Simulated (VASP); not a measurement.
# AlRu (Pm-3m) in VASP: single point with PBE

Aim: the single point of AlRu with PBE.

Program: VASP 6.6.1. These are calculated values, not measurements. Logs are shortened: lines on timing, memory, paths and dates and some standing lists are left out, and cuts for length are marked.

## (1) The cell of the first run

It takes space group Pm-3m (No. 221, cubic). Conventional cell: a = 3.004 Å, b = 3.004 Å, c = 3.004 Å, α = 90.00°, β = 90.00°, γ = 90.00°. Al (site symmetry m-3m) has 8 Ru at 2.60 Å and 6 Al at 3.00 Å within 3.4 Å. Ru (site symmetry m-3m) has 8 Al at 2.60 Å and 6 Ru at 3.00 Å within 3.4 Å.

## (2) Single point, PBE

File INCAR:

```
SYSTEM = AlRu
ALGO     = Normal         ! electronic algorithm
EDIFF    = 1E-6           ! SCF threshold, eV
ENCUT    = 500            ! plane-wave cutoff, eV
GGA      = PE             ! functional
GGA_COMPAT= .False.      
ISIF     = 2              ! what is computed and relaxed
ISMEAR   = 0              ! smearing method
LASPH    = .True.         ! aspherical terms in the spheres
LCHARG   = .True.         ! write CHGCAR
LELF     = .True.         ! ELF
LREAL    = .False.        ! projectors in reciprocal space
LVHAR    = .True.       
LWAVE    = .False.        ! write WAVECAR
NBANDS   = 44             ! bands
NELM     = 120            ! most SCF steps
PREC     = Accurate       ! precision mode
SIGMA    = 0.15           ! smearing width, eV
```

File KPOINTS:

```
k-points
0
Gamma
  8 8 8
  0 0 0
```

File POSCAR:

```
AlRu
1.0
   -3.0040847246      3.0040847246      3.0040847246
    3.0040847246     -3.0040847246      3.0040847246
    3.0040847246      3.0040847246     -3.0040847246
Al Ru
4 4
Direct
    0.0000000000      0.5000000000      0.5000000000
    0.5000000000      0.0000000000      0.5000000000
    0.5000000000      0.5000000000      0.0000000000
    0.0000000000      0.0000000000      0.0000000000
    0.5000000000      0.5000000000      0.5000000000
    0.0000000000      0.0000000000      0.5000000000
    0.0000000000      0.5000000000      0.0000000000
    0.5000000000      0.0000000000      0.0000000000
```

Potentials or basis: VASP PAW PBE potentials, release 64 (Al, Ru_pv).

Command:

```bash
> cat potpaw_PBE.64/Al/POTCAR potpaw_PBE.64/Ru_pv/POTCAR > POTCAR
> mpirun -np 1 vasp_std > vasp.out
```

OUTCAR:

```text
SYSTEM = AlRu
   EDIFF = 1E-6
   ENCUT = 500
   GGA = PE
   ISIF = 2
   ISMEAR = 0
   LASPH = .True.
   LREAL = .False.
   NELM = 120
   PREC = Accurate

 ion  position               nearest neighbor table
   1  0.000  0.500  0.500-   5 2.60   6 2.60   7 2.60   8 2.60   7 2.60   6 2.60   5 2.60   8 2.60
                             4 3.00   4 3.00   2 3.00   3 3.00   2 3.00   3 3.00
   2  0.500  0.000  0.500-   5 2.60   6 2.60   7 2.60   8 2.60   8 2.60   5 2.60   6 2.60   7 2.60
                             4 3.00   3 3.00   1 3.00   4 3.00   1 3.00   3 3.00
   3  0.500  0.500  0.000-   5 2.60   6 2.60   7 2.60   8 2.60   5 2.60   8 2.60   7 2.60   6 2.60
                             4 3.00   2 3.00   1 3.00   1 3.00   4 3.00   2 3.00
   4  0.000  0.000  0.000-   5 2.60   6 2.60   7 2.60   8 2.60   6 2.60   7 2.60   8 2.60   5 2.60
                             3 3.00   1 3.00   1 3.00   2 3.00   3 3.00   2 3.00
   5  0.500  0.500  0.500-   1 2.60   2 2.60   3 2.60   4 2.60   3 2.60   2 2.60   1 2.60   4 2.60
                             7 3.00   8 3.00   8 3.00   7 3.00   6 3.00   6 3.00
   6  0.000  0.000  0.500-   1 2.60   2 2.60   3 2.60   4 2.60   4 2.60   1 2.60   2 2.60   3 2.60
                             7 3.00   7 3.00   8 3.00   8 3.00   5 3.00   5 3.00
   7  0.000  0.500  0.000-   1 2.60   2 2.60   3 2.60   4 2.60   1 2.60   4 2.60   3 2.60   2 2.60
                             6 3.00   6 3.00   8 3.00   5 3.00   8 3.00   5 3.00
   8  0.500  0.000  0.000-   1 2.60   2 2.60   3 2.60   4 2.60   2 2.60   3 2.60   4 2.60   1 2.60
                             6 3.00   5 3.00   7 3.00   6 3.00   7 3.00   5 3.00

  LATTYP: Found a body centered cubic cell.
 ALAT       =     6.0081694492

  Lattice vectors:

 A1 = (  -3.0040847246,   3.0040847246,   3.0040847246)
 A2 = (   3.0040847246,  -3.0040847246,   3.0040847246)
 A3 = (   3.0040847246,   3.0040847246,  -3.0040847246)

Analysis of symmetry for initial positions (statically):
=====================================================================
 Subroutine PRICEL returns following result:

  LATTYP: Found a simple cubic cell.
 ALAT       =     3.0040847246

  Lattice vectors:

 A1 = (   0.0000000000,   3.0040847246,   0.0000000000)
 A2 = (   3.0040847246,   0.0000000000,   0.0000000000)
 A3 = (   0.0000000000,   0.0000000000,  -3.0040847246)

   4 primitive cells build up your supercell.

 Routine SETGRP: Setting up the symmetry group for a
 body centered cubic supercell.

 Subroutine GETGRP returns: Found 48 space group operations
 (whereof 48 operations were pure point group operations)
 out of a pool of 48 trial point group operations.

[... 132 lines left out ...]
   POTIM  = 0.5000    time-step for ionic-motion
   TEBEG  =    0.0;   TEEND  =   0.0 temperature during run
   PSTRESS=    0.0 pullay stress
   NELECT =      68.0000    total number of electrons
   NUPDOWN=      -1.0000    fix difference up-down
   EMIN   =  10.00;   EMAX   =-10.00  energy-range for DOS
   EFERMI =   0.00;   METHOD = LEGACY
   ISMEAR =     0;   SIGMA  =   0.15  broadening in eV -4-tet -1-fermi 0-gaus
   EFERMI_NEDOS =   21; number of points for ismear=-14 and -15
   IALGO  =     38    algorithm
   IMIX   =      4    mixing-type and parameters
     AMIX     =   0.40;   BMIX     =  1.00
     AMIX_MAG =   1.60;   BMIX_MAG =  1.00
  volume/ion in A,a.u.               =      13.56        91.48
  Fermi-wavevector in a.u.,A,eV,Ry     =   1.401239  2.647958 26.714651  1.963471
  Thomas-Fermi vector in A             =   2.524120
   LORBIT       =      0    0 simple, 1 ext, 2 COOP (PROOUT), +10 PAW based schemes
   GGA     = PE    functional components
   LHFCALC =     F    Hartree Fock is set to
   AEXX    =    0.0000 exact exchange contribution
   IVDW    =     0    specifies the selected vdW correction
   LEPSILON=     F    determine dielectric tensor
   LRPA    =     F    only Hartree local field effects (RPA)
 non-spin polarized calculation
 Gauss-broadening in eV      SIGMA  =   0.15
  energy-cutoff  :      500.00
  volume of cell :      108.44
 maximum number of plane-waves:      2771
 NGX is ok and might be reduce to    40

 number of electron      67.9999973 magnetization

 Free energy of the ion-electron system (eV)
  ---------------------------------------------------
  ext. energy  EPLUGINS =         0.00000000
  ---------------------------------------------------
  free energy    TOTEN  =       -57.06799945 eV

  energy without entropy =      -56.98885667  energy(sigma->0) =      -57.02842806

 E-fermi :  10.5563     XC(G=0): -12.5020

 val. band max:       10.5536597907   @ k =   0.1250   0.1250   0.0000
 cond. band min:      10.5814076788   @ k =   0.1250   0.1250   0.0000
 fundamental gap:      0.0277478881
 Fermi energy:        10.5563253362

 k-point     1 :       0.0000    0.0000    0.0000
  band No.  band energies     occupation
      1     -31.3947      2.00000
      2     -31.3947      2.00000
      3     -31.3947      2.00000
      4     -31.3947      2.00000
      5     -31.3947      2.00000
      6     -31.3947      2.00000
[... 1117 lines left out ...]
     43      17.8081      0.00000
     44      18.1089      0.00000

 [... further k-points ...]

------------------------ aborting loop because EDIFF is reached ----------------------------------------

  FORCE on cell =-STRESS in cart. coord.  units (eV):
  Direction    XX          YY          ZZ          XY          YZ          ZX
  --------------------------------------------------------------------------------------
  -------------------------------------------------------------------------------------
  Total       -0.0011797     -0.0011797     -0.0011797     -0.0000000      0.0000000     -0.0000000
  in kB       -0.0174290     -0.0174290     -0.0174290     -0.0000000      0.0000000     -0.0000000
  external PRESSURE =      -0.0174290 kB  Pullay stress =       0.0000000 kB

 VOLUME and BASIS-vectors are now :
 -----------------------------------------------------------------------------
  energy-cutoff  :      500.00
  volume of cell :      108.44
      direct lattice vectors                 reciprocal lattice vectors
    -3.004084725  3.004084725  3.004084725     0.000000000  0.166440046  0.166440046
     3.004084725 -3.004084725  3.004084725     0.166440046  0.000000000  0.166440046
     3.004084725  3.004084725 -3.004084725     0.166440046  0.166440046  0.000000000

 POSITION                                       TOTAL-FORCE (eV/Angst)
 -----------------------------------------------------------------------------------
      3.00408      0.00000      0.00000        -0.000000      0.000000     -0.000000
      0.00000      3.00408      0.00000        -0.000000     -0.000000     -0.000000
      0.00000      0.00000      3.00408        -0.000000      0.000000      0.000000
      0.00000      0.00000      0.00000        -0.000000     -0.000000     -0.000000
      1.50204      1.50204      1.50204         0.000000      0.000000     -0.000000
      1.50204      1.50204     -1.50204        -0.000000     -0.000000      0.000000
      1.50204     -1.50204      1.50204        -0.000000     -0.000000      0.000000
     -1.50204      1.50204      1.50204         0.000000      0.000000      0.000000
 -----------------------------------------------------------------------------------
    total drift:                                0.000000     -0.000000      0.000000

  FREE ENERGIE OF THE ION-ELECTRON SYSTEM (eV)
  ---------------------------------------------------
  free  energy   TOTEN  =       -57.0679994498 eV

  energy  without entropy=      -56.9888566705  energy(sigma->0) =      -57.02842806
```

OSZICAR:

```text
N       E                     dE             d eps       ncg     rms          rms(c)
DAV:   1     0.671069749457E+03    0.67107E+03   -0.37030E+04  2760   0.149E+03
DAV:   2    -0.300708514762E+02   -0.70114E+03   -0.67742E+03  2696   0.445E+02
DAV:   3    -0.592382268813E+02   -0.29167E+02   -0.27936E+02  2960   0.849E+01
DAV:   4    -0.597399666642E+02   -0.50174E+00   -0.50048E+00  2936   0.106E+01
DAV:   5    -0.597514852489E+02   -0.11519E-01   -0.11516E-01  3456   0.157E+00    0.238E+01
DAV:   6    -0.574130176277E+02    0.23385E+01   -0.18129E+01  2724   0.238E+01    0.478E+00
DAV:   7    -0.571290058509E+02    0.28401E+00   -0.16426E+00  2744   0.740E+00    0.411E+00
DAV:   8    -0.570687903832E+02    0.60215E-01   -0.87287E-02  2760   0.162E+00    0.484E-01
DAV:   9    -0.570680251593E+02    0.76522E-03   -0.19422E-03  3076   0.221E-01    0.291E-01
DAV:  10    -0.570680234851E+02    0.16742E-05   -0.37042E-04  2968   0.128E-01    0.454E-02
DAV:  11    -0.570680020646E+02    0.21420E-04   -0.75397E-05  2816   0.562E-02    0.173E-02
DAV:  12    -0.570679996721E+02    0.23925E-05   -0.16007E-06  2032   0.592E-03    0.305E-03
DAV:  13    -0.570679994498E+02    0.22233E-06   -0.38079E-07  1584   0.313E-03
   1 F= -.57067999E+02 E0= -.57028428E+02  d E =-.791428E-01
```

stdout:

```text
POSCAR found type information on POSCAR AlRu
 POSCAR found :  2 types and       8 ions
 scaLAPACK will be used
 LDA part: xc-table for (Slater+PW92), standard interpolation
 POSCAR, INCAR and KPOINTS ok, starting setup
 FFT: planning ... GRIDC
 FFT: planning ... GRID_SOFT
 FFT: planning ... GRID
 WAVECAR not read
 entering main loop
```

Wall time 90 s (1 thread of Intel Xeon Platinum 8375C at 2.90GHz (Ice Lake), shared host); peak memory 0.29 GiB.

Results:

```yaml
Free_energy: -57.0680 eV
Pressure: 0.0 GPa
Band_gap_on_the_k_mesh: zero (bands 34 and 35 overlap by 2.85 eV)
```

The gap in the log of VASP goes by the Fermi energy; the results here count the filled bands.